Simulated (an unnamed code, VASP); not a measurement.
# Sn4F in VASP and in the unnamed code

The input INCAR:

```
ALGO = Normal ; EDIFF = 1E-7
EDIFFG = -0.01 ; ENCUT = 600
GGA = PE ; IBRION = 2
ISIF = 3 ; ISMEAR = 0
LASPH = True ; LCHARG = False
LREAL = False ; LWAVE = False
NELM = 80 ; NSW = 100
PREC = Accurate ; SIGMA = 0.1
```

File KPOINTS:

```
k-points
0
Gamma
  8 8 8
```

File POSCAR:

```
Sn4F
1.0
   -3.1487879300      3.1487879300      3.1487879300
    3.1487879300     -3.1487879300      3.1487879300
    3.1487879300      3.1487879300     -3.1487879300
Sn F
4 1
Direct
    0.0000000000      0.0000000000      0.5000000000
    0.5000000000      0.0000000000      0.0000000000
    0.0000000000      0.5000000000      0.0000000000
    0.5000000000      0.5000000000      0.5000000000
    0.0000000000      0.0000000000      0.0000000000
```

Input for the unnamed code:

```yaml
crystal:
  lattice:
    - [-3.14878793, 3.14878793, 3.14878793]
    - [3.14878793, -3.14878793, 3.14878793]
    - [3.14878793, 3.14878793, -3.14878793]
  atoms:
    - { symbol: Sn, position: [0.0, 0.0, 0.5] }
    - { symbol: Sn, position: [0.5, 0.0, 0.0] }
    - { symbol: Sn, position: [0.0, 0.5, 0.0] }
    - { symbol: Sn, position: [0.5, 0.5, 0.5] }
    - { symbol: F, position: [0.0, 0.0, 0.0] }
basis:
  ecutwfc: 420
kpoints:
  mp_grid: { grid: [8, 8, 8] }
hamiltonian:
  xc: pbe
scf:
  occupations: { method: gaussian, width: 0.1 }
output:
  forces: true
  stress: true
  eigenvalues: true
relax:
  adjacent_minimum: "off"
  f_tol: 0.01
  max_steps: 80
  cell: { stress_tol: 0.05 }
```

Change from the starting cell: species swapped into the Hg4Pt type (Im-3m, No. 229).

Alike in both runs: task relaxation of cell and atoms; functional PBE; k mesh 8 × 8 × 8; occupations gaussian, width 0.1 eV; no spin polarisation.

|  | VASP | unnamed code |
| --- | --- | --- |
| version | VASP 6.6.1 | unnamed code |
| potentials or method | VASP PAW PBE potentials, release 64 (Sn_d, F) | scalar-relativistic, plane waves, PAW |
| plane-wave cutoff (eV) | 600 | 420 |
| valence electrons in the cell | 63 | 63 |

VASP gave:

| Quantity | Value |
| --- | --- |
| gap on the k mesh at the Fermi level, each at its own relaxed structure (eV) | none |
| relaxed volume (Å³/atom) | 25.89 |
| relaxed length of the cell vector where the two differ most in proportion (Å) | 5.519 |

**Question.** What did the unnamed code give for the same quantities?

**Answer.** gap on the k mesh at the Fermi level, each at its own relaxed structure (eV): none; relaxed volume (Å³/atom): 25.91; relaxed length of the cell vector where the two differ most in proportion (Å): 5.521.

A gap of «none» marks a metal or a gap that the smearing closes.

Run times:

- unnamed code: 41 s of wall time on 1 thread of an Intel Xeon at 2.7 GHz, started by `dft run input.yaml --threads 1 --pin off --max-ram 2560MiB --backend cpu --events-out ev --progress --plain --runs-dir out`.

Each run was timed once on a host shared with other jobs, which can slow it. The unnamed code's time covers its whole relaxation, of 4 steps. The unnamed code was a development build.
